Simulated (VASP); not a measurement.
# Ru (P6_3/mmc) in VASP: further runs

The runs below take Ru through single point, with r2SCANh, r2SCAN+rVV10, r2SCAN, BHLYP.

Everything below comes from runs of VASP 6.6.1. Logs are shortened: lines on timing, memory, paths and dates and some standing lists are left out, and cuts for length are marked.

## (1) The cell of the first run

The structure is hexagonal, space group P6_3/mmc (No. 194). The conventional cell has a = 2.759 Å, b = 2.759 Å, c = 4.366 Å, α = 90.00°, β = 90.00°, γ = 120.00°. Ru (site symmetry -6m2) has 12 Ru at 2.70 to 2.76 Å within 3.6 Å.

## (2) Single point, r2SCANh

POSCAR reads:

```
Ru
1.0
    2.7588683749      0.0000000000      0.0000000000
   -1.3794341875      2.3892500984      0.0000000000
    0.0000000000      0.0000000000      4.3658801443
Ru
2
Direct
    0.6666666667      0.3333333333      0.7500000000
    0.3333333333      0.6666666667      0.2500000000
```

INCAR.step1 reads:

```
SYSTEM = Ru
ALGO     = Normal         ! electronic algorithm
EDIFF    = 1E-5           ! SCF threshold, eV
ENCUT    = 520            ! plane-wave cutoff, eV
GGA      = PE             ! functional
ISIF     = 2              ! what is computed and relaxed
ISMEAR   = -1             ! smearing method
LASPH    = .TRUE.         ! aspherical terms in the spheres
LREAL    = .FALSE.        ! projectors in reciprocal space
LWAVE    = .TRUE.         ! write WAVECAR
NBANDS   = 21             ! bands
NELM     = 80             ! most SCF steps
PREC     = Accurate       ! precision mode
SIGMA    = 0.05           ! smearing width, eV
```

INCAR.step2 reads:

```
SYSTEM = Ru
AEXX     = 0.1            ! exact-exchange fraction
ALGO     = Normal         ! electronic algorithm
EDIFF    = 1E-6           ! SCF threshold, eV
ENCUT    = 520            ! plane-wave cutoff, eV
ISIF     = 2              ! what is computed and relaxed
ISMEAR   = -1             ! smearing method
ISTART   = 1            
LASPH    = .TRUE.         ! aspherical terms in the spheres
LCHARG   = .TRUE.         ! write CHGCAR
LELF     = .TRUE.         ! ELF
LHFCALC  = .TRUE.         ! exact exchange
LMIXTAU  = .TRUE.       
LREAL    = .FALSE.        ! projectors in reciprocal space
LVHAR    = .TRUE.       
LWAVE    = .FALSE.        ! write WAVECAR
METAGGA  = R2SCAN         ! meta-GGA
NBANDS   = 21             ! bands
NELM     = 80             ! most SCF steps
PREC     = Accurate       ! precision mode
PRECFOCK = Normal       
SIGMA    = 0.05           ! smearing width, eV
```

KPOINTS reads:

```
k-points
0
G
  6 6 3
  0 0 0
```

Potentials or basis: VASP PAW PBE potentials, release 64 (Ru_pv).

On the command line:

```bash
$ cat potpaw_PBE.64/Ru_pv/POTCAR > POTCAR
$ cp INCAR.step1 INCAR
$ mpirun -np 1 vasp_std > vasp.out
$ cp INCAR.step2 INCAR
$ mpirun -np 1 vasp_std > vasp.out
```

OUTCAR:

```text
SYSTEM = Ru
   AEXX = 0.1
   EDIFF = 1E-6
   ENCUT = 520
   ISIF = 2
   ISMEAR = -1
   ISTART = 1
   LASPH = .TRUE.
   LHFCALC = .TRUE.
   LREAL = .FALSE.
   METAGGA = R2SCAN
   NELM = 80
   PREC = Accurate
   PRECFOCK = Normal

 ion  position               nearest neighbor table
   1  0.667  0.333  0.750-   2 2.70   2 2.70   2 2.70   2 2.70   2 2.70   2 2.70
   2  0.333  0.667  0.250-   1 2.70   1 2.70   1 2.70   1 2.70   1 2.70   1 2.70

  LATTYP: Found a hexagonal cell.
 ALAT       =     2.7588683749
 C/A-ratio  =     1.5824894671

  Lattice vectors:

 A1 = (   2.7588683749,   0.0000000000,   0.0000000000)
 A2 = (  -1.3794341875,   2.3892500984,   0.0000000000)
 A3 = (   0.0000000000,   0.0000000000,   4.3658801443)

Analysis of symmetry for initial positions (statically):
=====================================================================
 Subroutine PRICEL returns:
 Original cell was already a primitive cell.

 Routine SETGRP: Setting up the symmetry group for a
 hexagonal supercell.

 Subroutine GETGRP returns: Found 24 space group operations
 (whereof 12 operations were pure point group operations)
 out of a pool of 24 trial point group operations.

The static configuration has the point symmetry D_3d.
 The point group associated with its full space group is D_6h.

Analysis of symmetry for dynamics (positions and initial velocities):
=====================================================================
 Subroutine PRICEL returns:
 Original cell was already a primitive cell.

 Routine SETGRP: Setting up the symmetry group for a
 hexagonal supercell.

 Subroutine GETGRP returns: Found 24 space group operations
 (whereof 12 operations were pure point group operations)
 out of a pool of 24 trial point group operations.

The dynamic configuration has the point symmetry D_3d.
 The point group associated with its full space group is D_6h.

 Subroutine INISYM returns: Found 24 space group operations
 (whereof 12 operations are pure point group operations),
 and found     1 'primitive' translations

----------------------------------------------------------------------------------------
[... 81 lines left out ...]
   NELM   =     80;   NELMIN=  2; NELMDL=  0     # of ELM steps
   EDIFF  = 0.1E-05   stopping-criterion for ELM
   LREAL  =      F    real-space projection
   EDIFFG = 0.1E-04   stopping-criterion for IOM
   NSW    =      0    number of steps for IOM
   IBRION =     -1    ionic relax: 0-MD 1-quasi-New 2-CG
   NFREE  =      0    steps in history (QN), initial steepest desc. (CG)
   ISIF   =      2    stress and relaxation
   ISYM   =      3    0-nonsym 1-usesym 2-fastsym
   POTIM  = 0.5000    time-step for ionic-motion
   TEBEG  =    0.0;   TEEND  =   0.0 temperature during run
   PSTRESS=    0.0 pullay stress
   NELECT =      28.0000    total number of electrons
   NUPDOWN=      -1.0000    fix difference up-down
   EMIN   =  10.00;   EMAX   =-10.00  energy-range for DOS
   EFERMI =   0.00;   METHOD = LEGACY
   ISMEAR =    -1;   SIGMA  =   0.05  broadening in eV -4-tet -1-fermi 0-gaus
   EFERMI_NEDOS =   21; number of points for ismear=-14 and -15
   IALGO  =     38    algorithm
   IMIX   =      1    mixing-type and parameters
     AMIX     =   0.40;   BMIX     =  1.00
     AMIX_MAG =   1.60;   BMIX_MAG =  1.00
  volume/ion in A,a.u.               =      14.39        97.10
  Fermi-wavevector in a.u.,A,eV,Ry     =   1.622206  3.065525 35.804449  2.631553
  Thomas-Fermi vector in A             =   2.715857
   LORBIT       =      0    0 simple, 1 ext, 2 COOP (PROOUT), +10 PAW based schemes
   METAGGA = R2SCAN    functional components
   LHFCALC =     T    Hartree Fock is set to
   PRECFOCK=normal    Normal, Fast or Accurate (Low or Medium for compatibility)
   ENCUT4O =  -1.0   cutoff for four orbital integrals eV
   NKREDX  =     1    reduce k-point grid by
   NKREDY  =     1    reduce k-point grid by
   NKREDZ  =     1    reduce k-point grid by
   AEXX    =    0.1000 exact exchange contribution
   HFSCREEN=    0.0000 screening length (either q_TF or 0.3 A-1)
   HFSCREENC=   0.0000 screening length for correlation (either q_TF or 0.3 A-1)
   ENCUTFOCK=  -1.0 apply spherical cutoff to Coloumb kernel
   IVDW    =     0    specifies the selected vdW correction
   LEPSILON=     F    determine dielectric tensor
   LRPA    =     F    only Hartree local field effects (RPA)
 non-spin polarized calculation
  energy-cutoff  :      520.00
  volume of cell :       28.78
 maximum number of plane-waves:       782
 NGX is ok and might be reduce to    24

 number of electron      28.0000012 magnetization

 Free energy of the ion-electron system (eV)
  ---------------------------------------------------
  ext. energy  EPLUGINS =         0.00000000
  ---------------------------------------------------
  free energy    TOTEN  =       -49.62197954 eV

  energy without entropy =      -49.61943407  energy(sigma->0) =      -49.62070680

 E-fermi :  11.5500     XC(G=0): -13.6672

 val. band max:       11.4015791561   @ k =   0.1667   0.1667   0.0000
 cond. band min:      11.7404570913   @ k =   0.1667   0.0000   0.3333
 fundamental gap:      0.3388779352
 Fermi energy:        11.5499644288

 k-point     1 :       0.0000    0.0000    0.0000
  band No.  band energies     occupation
      1     -34.5484      2.00000
      2     -33.6669      2.00000
      3     -33.6669      2.00000
      4     -33.5051      2.00000
      5     -33.5051      2.00000
      6     -33.4674      2.00000
[... 325 lines left out ...]
     20      21.9839      0.00000
     21      21.9839      0.00000

------------------------ aborting loop because EDIFF is reached ----------------------------------------

  FORCE on cell =-STRESS in cart. coord.  units (eV):
  Direction    XX          YY          ZZ          XY          YZ          ZX
  --------------------------------------------------------------------------------------
  -------------------------------------------------------------------------------------
  Total       -3.3864520     -3.3864520     -4.8174562      0.0000000      0.0000000     -0.0000000
  in kB     -188.5346196   -188.5346196   -268.2031973      0.0000000      0.0000000     -0.0000000
  external PRESSURE =    -215.0908122 kB  Pullay stress =       0.0000000 kB

 VOLUME and BASIS-vectors are now :
 -----------------------------------------------------------------------------
  energy-cutoff  :      520.00
  volume of cell :       28.78
      direct lattice vectors                 reciprocal lattice vectors
     2.758868375  0.000000000  0.000000000     0.362467456  0.209270683  0.000000000
    -1.379434188  2.389250098  0.000000000     0.000000000  0.418541366  0.000000000
     0.000000000  0.000000000  4.365880144     0.000000000  0.000000000  0.229048890

 POSITION                                       TOTAL-FORCE (eV/Angst)
 -----------------------------------------------------------------------------------
      1.37943      0.79642      3.27441         0.000000      0.000000      0.000000
     -0.00000      1.59283      1.09147        -0.000000     -0.000000     -0.000000
 -----------------------------------------------------------------------------------
    total drift:                               -0.000000      0.000000      0.000000

  FREE ENERGIE OF THE ION-ELECTRON SYSTEM (eV)
  ---------------------------------------------------
  free  energy   TOTEN  =       -49.6219795354 eV

  energy  without entropy=      -49.6194340679  energy(sigma->0) =      -49.62070680
```

OUTCAR.step1:

```text
SYSTEM = Ru
   EDIFF = 1E-5
   ENCUT = 520
   GGA = PE
   ISIF = 2
   ISMEAR = -1
   LASPH = .TRUE.
[... 547 lines left out ...]
      1.37943      0.79642      3.27441        -0.000000      0.000000      0.000000
     -0.00000      1.59283      1.09147         0.000000     -0.000000      0.000000
 -----------------------------------------------------------------------------------
    total drift:                               -0.000000      0.000000     -0.000000

  FREE ENERGIE OF THE ION-ELECTRON SYSTEM (eV)
  ---------------------------------------------------
  free  energy   TOTEN  =       -18.3519312080 eV

  energy  without entropy=      -18.3392535656  energy(sigma->0) =      -18.34559239
```

Wall time 14 min (1 thread of Intel Xeon 6975P-C (Granite Rapids), shared host); peak memory 0.16 GiB.

What came out:

| Item | Value |
| --- | --- |
| Free energy | -49.6220 eV |
| Pressure | -21.5 GPa |
| Band gap on the k mesh | zero (bands 14 and 15 overlap by 3.45 eV) |

Levels at points of the mesh, in eV from the Fermi level:
| k point | band 11 | band 12 | band 13 | band 14 | band 15 | band 16 | band 17 | band 18 |
| --- | --- | --- | --- | --- | --- | --- | --- | --- |
| (0.00, 0.00, 0.00) | -2.59 | -2.14 | -2.14 | -1.65 | -1.65 | 1.37 | 1.37 | 1.45 |
| (0.50, 0.00, 0.00) | -2.32 | -1.96 | -1.69 | 1.63 | 2.05 | 2.06 | 4.32 | 6.45 |

Caveat: the k points lie up to 0.48 Å⁻¹ apart, too coarse for converged energies and pressures of a metal; the PAW data sets were made with another functional, which shifts forces and pressure a little.

## (3) Single point, r2SCAN+rVV10

POSCAR is that of step 2.

INCAR.step1 reads:

```
SYSTEM = Ru
  PREC = Accurate
  ENCUT = 620
  ISMEAR = -1
  SIGMA = 0.05
  LREAL = .False.
  LASPH = .True.
  NELM = 120
  NBANDS = 23
  GGA = PE
  ALGO = Normal
  EDIFF = 1E-5
  LWAVE = .True.
  LCHARG = .False.
  GGA_COMPAT = .False.
```

INCAR.step2 reads:

```
SYSTEM = Ru
  PREC = Accurate
  ENCUT = 620
  EDIFF = 1E-6
  ISMEAR = -1
  SIGMA = 0.05
  LREAL = .False.
  LASPH = .True.
  NELM = 120
  ALGO = Normal
  ISIF = 2
  LWAVE = .False.
  LCHARG = .False.
  METAGGA = R2SCAN
  LMIXTAU = .True.
  LUSE_VDW = .True.
  IVDW_NL = 2
  BPARAM = 11.95
  CPARAM = 0.0093
  NBANDS = 23
  ISTART = 1
  GGA_COMPAT = .False.
```

KPOINTS reads:

```
Automatic mesh
0
Gamma
  11 11 6
  0 0 0
```

Potentials or basis: VASP PAW PBE potentials, release 64 (Ru_sv).

On the command line:

```bash
$ cat potpaw_PBE.64/Ru_sv/POTCAR > POTCAR
$ cp INCAR.step1 INCAR
$ mpirun -np 1 vasp_std > vasp.out
$ cp INCAR.step2 INCAR
$ mpirun -np 1 vasp_std > vasp.out
```

It took 90 s on 1 thread of AMD EPYC 9R45 (Zen 5), shared host; peak memory 0.25 GiB.

Results (log left out):

| Property | Result |
| --- | --- |
| Free energy | -50.2368 eV |
| Pressure | -20.7 GPa |
| Band gap on the k mesh | zero (bands 16 and 17 overlap by 2.93 eV) |

Stress tensor (GPa, compression positive):
```
-20.02   0.00   0.00
  0.00 -20.02   0.00
  0.00   0.00 -22.00
```

Levels at points of the mesh, in eV from the Fermi level:
```
           k point  band 14  band 15  band 16  band 17  band 18  band 19
(0.00, 0.00, 0.00)    -1.76    -1.76    -1.27    -1.27     1.20     1.20
(0.00, 0.00, 0.50)    -2.57    -2.57    -2.57     0.57     0.57     0.57
```

Caveat: the cell stands under tension; the PAW data sets were made with another functional, which shifts forces and pressure a little.

## (4) Single point, r2SCAN

This run uses another cell than the first one, of 12.52 Å³/atom.

POSCAR reads:

```
Ru
1.0
    2.6324948400      0.0000000000      0.0000000000
   -1.3162474200      2.2798074068      0.0000000000
    0.0000000000      0.0000000000      4.1738250576
Ru
2
Direct
    0.6666666667      0.3333333333      0.7500000000
    0.3333333333      0.6666666667      0.2500000000
```

INCAR.step1 reads:

```
PREC     = Accurate       # precision mode
ENCUT    = 620            # plane-wave cutoff, eV
ISMEAR   = -1             # smearing method
SIGMA    = 0.05           # smearing width, eV
LREAL    = F              # projectors in reciprocal space
LASPH    = T              # aspherical terms in the spheres
NELM     = 120            # most SCF steps
NBANDS   = 23             # bands
GGA      = PE             # functional
ALGO     = Normal         # electronic algorithm
EDIFF    = 1E-5           # SCF threshold, eV
LWAVE    = T              # write WAVECAR
LCHARG   = F              # write CHGCAR
GGA_COMPAT= F
```

INCAR.step2 reads:

```
PREC     = Accurate       # precision mode
ENCUT    = 620            # plane-wave cutoff, eV
EDIFF    = 1E-6           # SCF threshold, eV
ISMEAR   = -1             # smearing method
SIGMA    = 0.05           # smearing width, eV
LREAL    = F              # projectors in reciprocal space
LASPH    = T              # aspherical terms in the spheres
NELM     = 120            # most SCF steps
ALGO     = Normal         # electronic algorithm
ISIF     = 2              # what is computed and relaxed
LWAVE    = F              # write WAVECAR
LCHARG   = T              # write CHGCAR
METAGGA  = R2SCAN         # meta-GGA
LMIXTAU  = T            
LELF     = T              # ELF
LVHAR    = T            
NBANDS   = 23             # bands
ISTART   = 1            
GGA_COMPAT= F
```

KPOINTS reads:

```
regular mesh
0
Gamma
  11 11 6
```

On the command line:

```bash
$ cat potpaw_PBE.64/Ru_sv/POTCAR > POTCAR
$ cp INCAR.step1 INCAR
$ mpirun -np 1 vasp_std > vasp.out
$ cp INCAR.step2 INCAR
$ mpirun -np 1 vasp_std > vasp.out
```

Wall time 5.2 min (1 thread of AMD EPYC 7R43 (Zen 3), shared host); peak memory 0.14 GiB.

Results (log left out):

```yaml
Free_energy: -50.7658 eV
Pressure: 30.2 GPa
Band_gap_on_the_k_mesh: zero (bands 16 and 17 overlap by 3.62 eV)
```

Levels at points of the mesh, in eV from the Fermi level:
```
           k point  band 13  band 14  band 15  band 16  band 17  band 18  band 19  band 20
(0.00, 0.00, 0.00)    -2.78    -2.18    -2.18    -1.55    -1.55     1.46     1.46     1.53
(0.00, 0.00, 0.50)    -3.16    -3.16    -3.02    -3.02     0.72     0.72     0.72     0.72
```

Caveat: the cell stands under pressure; the PAW data sets were made with another functional, which shifts forces and pressure a little.

[end of part 1 of 2]

The gap in the log of VASP goes by the Fermi energy; the results here count the filled bands.